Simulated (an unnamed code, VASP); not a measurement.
**Two plane-wave programs on FePt**

File INCAR:

```
  PREC = Accurate
  ENCUT = 690
  EDIFF = 1E-6
  ISMEAR = -1
  SIGMA = 0.05
  LREAL = F
  LASPH = T
  NELM = 200
  ALGO = Normal
  ISIF = 2
  LWAVE = F
  LCHARG = F
  ISPIN = 2
  MAGMOM = 0 4.5
  LORBIT = 11
  NUPDOWN = 4.5
  LMAXMIX = 4
  GGA = PE
  NBANDS = 28
  GGA_COMPAT = F
```

The input KPOINTS:

```
regular mesh
0
Gamma
  8 8 6
```

The input POSCAR:

```
FePt
1.0
    2.7235000000      0.0000000000      0.0000000000
    0.0000000000      2.7235000000      0.0000000000
    0.0000000000      0.0000000000      3.7200000000
Pt Fe
1 1
Direct
    0.5000000000      0.5000000000      0.5000000000
    0.0000000000      0.0000000000      0.0000000000
```

Contents of input.yaml:

```yaml
crystal:
  lattice:
    - [2.7235, 0.0, 0.0]
    - [0.0, 2.7235, 0.0]
    - [0.0, 0.0, 3.72]
  atoms:
    - { symbol: Pt, position: [0.5, 0.5, 0.5] }
    - { symbol: Fe, position: [0.0, 0.0, 0.0], spin: 4.5 }
hamiltonian:
  xc: pbe
  pseudopotentials: { kind: paw }
magnetization:
  spin_polarized: true
  initial_magnetization: 4.5
  spin_locking: { lock_magnetization: hard }
kpoints:
  mp_grid: { grid: [8, 8, 6] }
scf:
  occupations: { method: fermi_dirac, width: 0.05 }
  lower_state_search: "off"
output:
  forces: true
  stress: true
  eigenvalues: true
```

Alike in both runs: task single point; functional PBE; k mesh 8 × 8 × 6; occupations fermi-dirac, width 0.05 eV; collinear spin; fixed moment 4.5 μB.

```csv
,VASP,unnamed code
version,VASP 6.6.1,unnamed code
potentials or method,"VASP PAW PBE potentials, release 64 (Pt_sv_GW, Fe_sv)",unnamed-code PAW
plane-wave cutoff (eV),690,420
valence electrons in the cell,34,34
```

VASP gave:

| Property | Result |
| --- | --- |
| pressure (GPa) | 15.2 |
| traceless stress, the component that is largest in VASP (GPa) | -5.40 |
| net moment per atom (μB) | 2.25 |
| size of the moment on the site where the two differ most (μB) | 3.33 |

Q: Which values does the unnamed code return?

A: Pressure (GPa): 16.2; traceless stress, the component that is largest in VASP (GPa): -5.34; net moment per atom (μB): 2.25; size of the moment on the site where the two differ most (μB): 3.52.

Site moments also hang on the region over which each program counts them. With one functional, cell and mesh, what is left measures potentials, basis and numerics.

Neither program's run includes spin-orbit coupling.

Run times:

|  | VASP | unnamed code |
| --- | --- | --- |
| wall time | not given | 2.2 s |
| run on | 1 core | 2 threads |
| processor | Intel Xeon Platinum 8488C (Sapphire Rapids) | Arm Neoverse V2 |
| launch command | `mpirun -np 1 vasp_std > vasp.out` | `dft run input.yaml --threads 2 --pin off --max-ram 5632MiB --backend cpu --events-out ev --progress --plain --runs-dir out` |

Each time is that of a single run on a shared host, so it is rough. A run may also have computed things that aren't shown. The unnamed code was a development build.
